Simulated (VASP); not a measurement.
# CoSi (P2_13) in VASP: further runs, part 3 of 3

VASP 6.6.1.

## (5) Single point, PBEsol (11.18 Å³/atom)

This run uses another cell than the first one, of 11.18 Å³/atom.

File INCAR:

```
SYSTEM = CoSi
ALGO = Normal
EDIFF = 1E-6
ENCUT = 520
GGA = PS
ISIF = 2
ISMEAR = 0
LASPH = .TRUE.
LCHARG = .TRUE.
LELF = .TRUE.
LREAL = .FALSE.
LVHAR = .TRUE.
LWAVE = .FALSE.
NBANDS = 36
NELM = 100
PREC = Accurate
SIGMA = 0.1
```

File KPOINTS:

```
k-points
0
G
  8 8 8
  0 0 0
```

File POSCAR:

```
CoSi
1.0
    4.4718439383      0.0000000000      0.0000000000
    0.0000000000      4.4718439383      0.0000000000
    0.0000000000      0.0000000000      4.4718439383
Co Si
4 4
Direct
    0.1429957551      0.1429957551      0.1429957551
    0.3570042449      0.8570042449      0.6429957551
    0.6429957551      0.3570042449      0.8570042449
    0.8570042449      0.6429957551      0.3570042449
    0.8424401126      0.8424401126      0.8424401126
    0.6575598874      0.1575598874      0.3424401126
    0.3424401126      0.6575598874      0.1575598874
    0.1575598874      0.3424401126      0.6575598874
```

Potentials or basis: VASP PAW PBE potentials, release 64 (Co, Si).

Launch:

```
$ cat potpaw_PBE.64/Co/POTCAR potpaw_PBE.64/Si/POTCAR > POTCAR
$ mpirun -np 1 vasp_std > vasp.out
```

OUTCAR:

```text
SYSTEM = CoSi
   EDIFF = 1E-6
   ENCUT = 520
   GGA = PS
   ISIF = 2
   ISMEAR = 0
   LASPH = .TRUE.
   LREAL = .FALSE.
   NELM = 100
   PREC = Accurate

 ion  position               nearest neighbor table
   1  0.143  0.143  0.143-   5 2.33   6 2.35   7 2.35   8 2.35   7 2.47   8 2.47   6 2.47   3 2.75
                             4 2.75   2 2.75   2 2.75   4 2.75   3 2.75
   2  0.357  0.857  0.643-   6 2.33   5 2.35   7 2.35   8 2.35   7 2.47   8 2.47   5 2.47   1 2.75
                             1 2.75   3 2.75   3 2.75   4 2.75   4 2.75
   3  0.643  0.357  0.857-   7 2.33   6 2.35   5 2.35   8 2.35   8 2.47   6 2.47   5 2.47   1 2.75
                             4 2.75   2 2.75   2 2.75   4 2.75   1 2.75
   4  0.857  0.643  0.357-   8 2.33   6 2.35   7 2.35   5 2.35   6 2.47   5 2.47   7 2.47   1 2.75
                             3 2.75   2 2.75   1 2.75   2 2.75   3 2.75
   5  0.842  0.842  0.842-   1 2.33   2 2.35   3 2.35   4 2.35   3 2.47   4 2.47   2 2.47   6 2.77
                             7 2.77   8 2.77   6 2.77   8 2.77   7 2.77
   6  0.658  0.158  0.342-   2 2.33   1 2.35   3 2.35   4 2.35   3 2.47   4 2.47   1 2.47   8 2.77
                             5 2.77   5 2.77   7 2.77   7 2.77   8 2.77
   7  0.342  0.658  0.158-   3 2.33   2 2.35   1 2.35   4 2.35   4 2.47   2 2.47   1 2.47   8 2.77
                             5 2.77   8 2.77   6 2.77   6 2.77   5 2.77
   8  0.158  0.342  0.658-   4 2.33   2 2.35   3 2.35   1 2.35   2 2.47   1 2.47   3 2.47   7 2.77
                             5 2.77   7 2.77   5 2.77   6 2.77   6 2.77

  LATTYP: Found a simple cubic cell.
 ALAT       =     4.4718439383

  Lattice vectors:

 A1 = (   4.4718439383,   0.0000000000,   0.0000000000)
 A2 = (   0.0000000000,   4.4718439383,   0.0000000000)
 A3 = (   0.0000000000,   0.0000000000,   4.4718439383)

Analysis of symmetry for initial positions (statically):
=====================================================================
 Subroutine PRICEL returns:
 Original cell was already a primitive cell.

 Routine SETGRP: Setting up the symmetry group for a
 simple cubic supercell.

 Subroutine GETGRP returns: Found 12 space group operations
 (whereof  3 operations were pure point group operations)
 out of a pool of 48 trial point group operations.

The static configuration has the point symmetry C_3 .
 The point group associated with its full space group is T   .

Analysis of symmetry for dynamics (positions and initial velocities):
=====================================================================
 Subroutine PRICEL returns:
 Original cell was already a primitive cell.

 Routine SETGRP: Setting up the symmetry group for a
 simple cubic supercell.

 Subroutine GETGRP returns: Found 12 space group operations
 (whereof  3 operations were pure point group operations)
 out of a pool of 48 trial point group operations.

The dynamic configuration has the point symmetry C_3 .
 The point group associated with its full space group is T   .

 Subroutine INISYM returns: Found 12 space group operations
 (whereof  3 operations are pure point group operations),
 and found     1 'primitive' translations

----------------------------------------------------------------------------------------

                                     Primitive cell

  volume of cell :      89.4252

  direct lattice vectors                    reciprocal lattice vectors
     4.471843938  0.000000000  0.000000000     0.223621400  0.000000000  0.000000000
[... 60 lines left out ...]
  0.125000  0.125000  0.000000     12.000000
[... 16 lines left out ...]
  0.250000  0.125000  0.125000     24.000000
  0.375000  0.125000  0.125000     24.000000
 [... further k-points ...]
   k-points           NKPTS =     45   k-points in BZ     NKDIM =     45   number of bands    NBANDS=     36
   number of dos      NEDOS =    301   number of ions     NIONS =      8
   total plane-waves  NPLWV =  46656
   dimension x,y,z NGX =    36 NGY =   36 NGZ =   36
   dimension x,y,z NGXF=    72 NGYF=   72 NGZF=   72
   ions per type =               4   4
   NGX,Y,Z   is equivalent  to a cutoff of  13.38, 13.38, 13.38 a.u.
   NGXF,Y,Z  is equivalent  to a cutoff of  26.77, 26.77, 26.77 a.u.
 SYSTEM =  CoSi
   PREC   = accura    normal or accurate (medium, high low for compatibility)
   ISTART =      0    job   : 0-new  1-cont  2-samecut
   ICHARG =      2    charge: 1-file 2-atom 10-const
   ISPIN  =      1    spin polarized calculation?
   LNONCOLLINEAR =      F non collinear calculations
   LSORBIT =      F    spin-orbit coupling
   LASPH  =      T    aspherical Exc in radial PAW
   ENCUT  =  520.0 eV  38.22 Ry    6.18 a.u.   8.31  8.31  8.31*2*pi/ulx,y,z
   NELM   =    100;   NELMIN=  2; NELMDL= -5     # of ELM steps
   EDIFF  = 0.1E-05   stopping-criterion for ELM
   LREAL  =      F    real-space projection
   EDIFFG = 0.1E-04   stopping-criterion for IOM
   NSW    =      0    number of steps for IOM
   IBRION =     -1    ionic relax: 0-MD 1-quasi-New 2-CG
   NFREE  =      0    steps in history (QN), initial steepest desc. (CG)
   ISIF   =      2    stress and relaxation
   ISYM   =      2    0-nonsym 1-usesym 2-fastsym
   POTIM  = 0.5000    time-step for ionic-motion
   TEBEG  =    0.0;   TEEND  =   0.0 temperature during run
   PSTRESS=    0.0 pullay stress
   NELECT =      52.0000    total number of electrons
   NUPDOWN=      -1.0000    fix difference up-down
   EMIN   =  10.00;   EMAX   =-10.00  energy-range for DOS
   EFERMI =   0.00;   METHOD = LEGACY
   ISMEAR =     0;   SIGMA  =   0.10  broadening in eV -4-tet -1-fermi 0-gaus
   EFERMI_NEDOS =   21; number of points for ismear=-14 and -15
   IALGO  =     38    algorithm
   IMIX   =      4    mixing-type and parameters
     AMIX     =   0.40;   BMIX     =  1.00
     AMIX_MAG =   1.60;   BMIX_MAG =  1.00
  volume/ion in A,a.u.               =      11.18        75.43
  Fermi-wavevector in a.u.,A,eV,Ry     =   1.366436  2.582190 25.404083  1.867147
  Thomas-Fermi vector in A             =   2.492577
   LORBIT       =      0    0 simple, 1 ext, 2 COOP (PROOUT), +10 PAW based schemes
   GGA     = PS    functional components
   LHFCALC =     F    Hartree Fock is set to
   AEXX    =    0.0000 exact exchange contribution
   IVDW    =     0    specifies the selected vdW correction
   LEPSILON=     F    determine dielectric tensor
   LRPA    =     F    only Hartree local field effects (RPA)
 non-spin polarized calculation
 Gauss-broadening in eV      SIGMA  =   0.10
  energy-cutoff  :      520.00
  volume of cell :       89.43
 maximum number of plane-waves:      2469
 NGX is ok and might be reduce to    36
   NGX = 17   NGY = 17   NGZ = 17

 number of electron      52.0000009 magnetization

 Free energy of the ion-electron system (eV)
  ---------------------------------------------------
  ext. energy  EPLUGINS =         0.00000000
  ---------------------------------------------------
  free energy    TOTEN  =       -59.62742512 eV

  energy without entropy =      -59.61999409  energy(sigma->0) =      -59.62370960

 E-fermi :  11.5965     XC(G=0): -12.8331

 val. band max:       11.5726344629   @ k =   0.5000   0.5000   0.3750
 cond. band min:      11.7057941399   @ k =   0.5000   0.3750   0.3750
 fundamental gap:      0.1331596771
 Fermi energy:        11.5965228014

 k-point     1 :       0.0000    0.0000    0.0000
  band No.  band energies     occupation
      1      -1.8582      2.00000
      2       3.5479      2.00000
      3       3.5479      2.00000
      4       3.5479      2.00000
      5       6.2189      2.00000
      6       6.2189      2.00000
[... 925 lines left out ...]
     35      16.3132      0.00000
     36      17.0726      0.00000

 [... further k-points ...]
[... 5 lines left out ...]
  --------------------------------------------------------------------------------------
  -------------------------------------------------------------------------------------
  Total       -6.7216144     -6.7216144     -6.7216144      0.0000000      0.0000000      0.0000000
  in kB     -120.4271086   -120.4271086   -120.4271086      0.0000000      0.0000000      0.0000000
  external PRESSURE =    -120.4271086 kB  Pullay stress =       0.0000000 kB

 VOLUME and BASIS-vectors are now :
 -----------------------------------------------------------------------------
  energy-cutoff  :      520.00
  volume of cell :       89.43
      direct lattice vectors                 reciprocal lattice vectors
     4.471843938  0.000000000  0.000000000     0.223621400  0.000000000  0.000000000
     0.000000000  4.471843938  0.000000000     0.000000000  0.223621400  0.000000000
     0.000000000  0.000000000  4.471843938     0.000000000  0.000000000  0.223621400

 POSITION                                       TOTAL-FORCE (eV/Angst)
 -----------------------------------------------------------------------------------
      0.63945      0.63945      0.63945         0.007929      0.007929      0.007929
      1.59647      3.83239      2.87538        -0.007929     -0.007929      0.007929
      2.87538      1.59647      3.83239         0.007929     -0.007929     -0.007929
      3.83239      2.87538      1.59647        -0.007929      0.007929     -0.007929
      3.76726      3.76726      3.76726        -0.003249     -0.003249     -0.003249
      2.94051      0.70458      1.53134         0.003249      0.003249     -0.003249
      1.53134      2.94051      0.70458        -0.003249      0.003249      0.003249
      0.70458      1.53134      2.94051         0.003249     -0.003249      0.003249
 -----------------------------------------------------------------------------------
    total drift:                               -0.000000      0.000000      0.000000

  FREE ENERGIE OF THE ION-ELECTRON SYSTEM (eV)
  ---------------------------------------------------
  free  energy   TOTEN  =       -59.6274251193 eV

  energy  without entropy=      -59.6199940903  energy(sigma->0) =      -59.62370960
```

Wall time 92 s (1 thread of Intel Xeon Platinum 8488C (Sapphire Rapids), shared host); peak memory 0.26 GiB.

What came out:

```yaml
Free_energy: -59.6274 eV
Pressure: -12.0 GPa
Largest_force: 0.014 eV/Å
Band_gap_on_the_k_mesh: zero (bands 26 and 27 overlap by 0.21 eV)
```

Forces on the atoms (eV/Å):
```
Co   0.008  0.008  0.008
Co  -0.008 -0.008  0.008
Co   0.008 -0.008 -0.008
Co  -0.008  0.008 -0.008
Si  -0.003 -0.003 -0.003
Si   0.003  0.003 -0.003
Si  -0.003  0.003  0.003
Si   0.003 -0.003  0.003
```

Levels at points of the mesh, in eV from the Fermi level:
| k point | band 22 | band 23 | band 24 | band 25 | band 26 | band 27 | band 28 | band 29 | band 30 | band 31 |
| --- | --- | --- | --- | --- | --- | --- | --- | --- | --- | --- |
| (0.00, 0.00, 0.00) | -0.89 | -0.76 | -0.76 | -0.02 | -0.02 | -0.02 | 2.37 | 2.37 | 2.37 | 2.84 |
| (0.50, 0.00, 0.00) | -1.02 | -0.65 | -0.65 | -0.48 | -0.48 | 0.96 | 0.96 | 1.39 | 1.39 | 4.17 |
| (0.50, 0.50, 0.00) | -1.46 | -0.98 | -0.98 | -0.05 | -0.05 | 0.54 | 0.54 | 1.89 | 1.89 | 2.40 |
| (0.50, 0.50, 0.50) | -1.19 | -1.19 | -1.19 | -0.23 | -0.23 | -0.23 | -0.23 | 5.20 | 5.20 | 5.20 |

Caveat: the cell stands under tension; the PAW data sets were made with another functional, which shifts forces and pressure a little; the run has no spin polarisation.

## (6) Single point, PBEsol (11.60 Å³/atom)

This run uses another cell than the first one, of 11.60 Å³/atom.

File INCAR:

```
SYSTEM = CoSi
ALGO = Normal
EDIFF = 1E-6
ENCUT = 520
GGA = PS
ISIF = 2
ISMEAR = 0
LASPH = .True.
LCHARG = .False.
LREAL = .False.
LWAVE = .False.
NBANDS = 36
NELM = 100
PREC = Accurate
SIGMA = 0.1
```

File KPOINTS:

```
k-points
0
Gamma
  8 8 8
  0 0 0
```

File POSCAR:

```
CoSi
1.0
    4.5274004754      0.0000000000      0.0000000000
    0.0000000000      4.5274004754      0.0000000000
    0.0000000000      0.0000000000      4.5274004754
Co Si
4 4
Direct
    0.1402528944      0.1402528944      0.1402528944
    0.3597471056      0.8597471056      0.6402528944
    0.6402528944      0.3597471056      0.8597471056
    0.8597471056      0.6402528944      0.3597471056
    0.8414574677      0.8414574677      0.8414574677
    0.6585425323      0.1585425323      0.3414574677
    0.3414574677      0.6585425323      0.1585425323
    0.1585425323      0.3414574677      0.6585425323
```

Potentials or basis: VASP PAW PBE potentials, release 64 (Co, Si).

Launch:

```
$ cat potpaw_PBE.64/Co/POTCAR potpaw_PBE.64/Si/POTCAR > POTCAR
$ mpirun -np 1 vasp_std > vasp.out
```

OUTCAR:

```text
SYSTEM = CoSi
   EDIFF = 1E-6
   ENCUT = 520
   GGA = PS
   ISIF = 2
   ISMEAR = 0
   LASPH = .True.
   LREAL = .False.
   NELM = 100
   PREC = Accurate

 ion  position               nearest neighbor table
   1  0.140  0.140  0.140-   5 2.34   6 2.36   7 2.36   8 2.36   7 2.52   8 2.52   6 2.52   3 2.78
                             4 2.78   2 2.78   2 2.78   4 2.78   3 2.78
   2  0.360  0.860  0.640-   6 2.34   5 2.36   7 2.36   8 2.36   7 2.52   8 2.52   5 2.52   1 2.78
                             1 2.78   3 2.78   3 2.78   4 2.78   4 2.78
   3  0.640  0.360  0.860-   7 2.34   6 2.36   5 2.36   8 2.36   8 2.52   6 2.52   5 2.52   1 2.78
                             4 2.78   2 2.78   2 2.78   4 2.78   1 2.78
   4  0.860  0.640  0.360-   8 2.34   6 2.36   7 2.36   5 2.36   6 2.52   5 2.52   7 2.52   1 2.78
[... 1161 lines left out ...]
  external PRESSURE =    -179.3968203 kB  Pullay stress =       0.0000000 kB

 VOLUME and BASIS-vectors are now :
 -----------------------------------------------------------------------------
  energy-cutoff  :      520.00
  volume of cell :       92.80
      direct lattice vectors                 reciprocal lattice vectors
     4.527400475  0.000000000  0.000000000     0.220877302  0.000000000  0.000000000
     0.000000000  4.527400475  0.000000000     0.000000000  0.220877302  0.000000000
     0.000000000  0.000000000  4.527400475     0.000000000  0.000000000  0.220877302

 POSITION                                       TOTAL-FORCE (eV/Angst)
 -----------------------------------------------------------------------------------
      0.63498      0.63498      0.63498         0.006551      0.006551      0.006551
      1.62872      3.89242      2.89868        -0.006551     -0.006551      0.006551
      2.89868      1.62872      3.89242         0.006551     -0.006551     -0.006551
      3.89242      2.89868      1.62872        -0.006551      0.006551     -0.006551
      3.80961      3.80961      3.80961         0.002647      0.002647      0.002647
      2.98149      0.71779      1.54591        -0.002647     -0.002647      0.002647
      1.54591      2.98149      0.71779         0.002647     -0.002647     -0.002647
      0.71779      1.54591      2.98149        -0.002647      0.002647     -0.002647
 -----------------------------------------------------------------------------------
    total drift:                                0.000000     -0.000000      0.000000

  FREE ENERGIE OF THE ION-ELECTRON SYSTEM (eV)
  ---------------------------------------------------
  free  energy   TOTEN  =       -59.3077734547 eV

  energy  without entropy=      -59.2994348372  energy(sigma->0) =      -59.30360415
```

stdout:

```text
POSCAR found type information on POSCAR CoSi
 POSCAR found :  2 types and       8 ions
 scaLAPACK will be used
 -----------------------------------------------------------------------------
|                                                                             |
|                                                                             |
|     You enforced a specific xc type in the INCAR file but a different       |
|     I HOPE YOU KNOW WHAT YOU ARE DOING!                                     |
|                                                                             |
 -----------------------------------------------------------------------------

 LDA part: xc-table for (Slater+PW92), standard interpolation
 POSCAR, INCAR and KPOINTS ok, starting setup
 FFT: planning ... GRIDC
 FFT: planning ... GRID_SOFT
 FFT: planning ... GRID
 WAVECAR not read
 entering main loop
```

Wall time 87 s (1 thread of Intel Xeon Platinum 8488C (Sapphire Rapids), shared host); peak memory 0.26 GiB.

What came out:

| Quantity | Value |
| --- | --- |
| Free energy | -59.3078 eV |
| Pressure | -17.9 GPa |
| Largest force | 0.011 eV/Å |
| Band gap on the k mesh | zero (bands 26 and 27 overlap by 0.19 eV) |

Forces in eV/Å, atoms in the order of the input:
```
Co   0.007  0.007  0.007
Co  -0.007 -0.007  0.007
Co   0.007 -0.007 -0.007
Co  -0.007  0.007 -0.007
Si   0.003  0.003  0.003
Si  -0.003 -0.003  0.003
Si   0.003 -0.003 -0.003
Si  -0.003  0.003 -0.003
```

Caveat: the cell stands under tension; the PAW data sets were made with another functional, which shifts forces and pressure a little; the run has no spin polarisation.

## (7) The runs side by side

```csv
cell,gap on the mesh (eV),pressure (GPa),largest force (eV/Å)
"a = 4.429 Å, 8 atoms, atomic positions A",none,-6.5,0.01
"a = 4.438 Å, 8 atoms, atomic positions B",none,-7.0,0.24
"a = 4.438 Å, 8 atoms, atomic positions A",none,-7.7,0.01
"a = 4.472 Å, 8 atoms, atomic positions C",none,-12.0,0.01
"a = 4.527 Å, 8 atoms, atomic positions D",none,-17.9,0.01
```

Alike in all rows: task single point; level PBEsol; potentials or basis VASP PAW PBE potentials, release 64 (Co, Si); no spin polarisation; k mesh 8 × 8 × 8; cutoff (eV) 520; smearing gaussian 0.1 eV.

Caveats: the cell stands under tension; the PAW data sets were made with another functional, which shifts forces and pressure a little; the run has no spin polarisation.

Absolute energies hang on the potentials; compare differences alone.
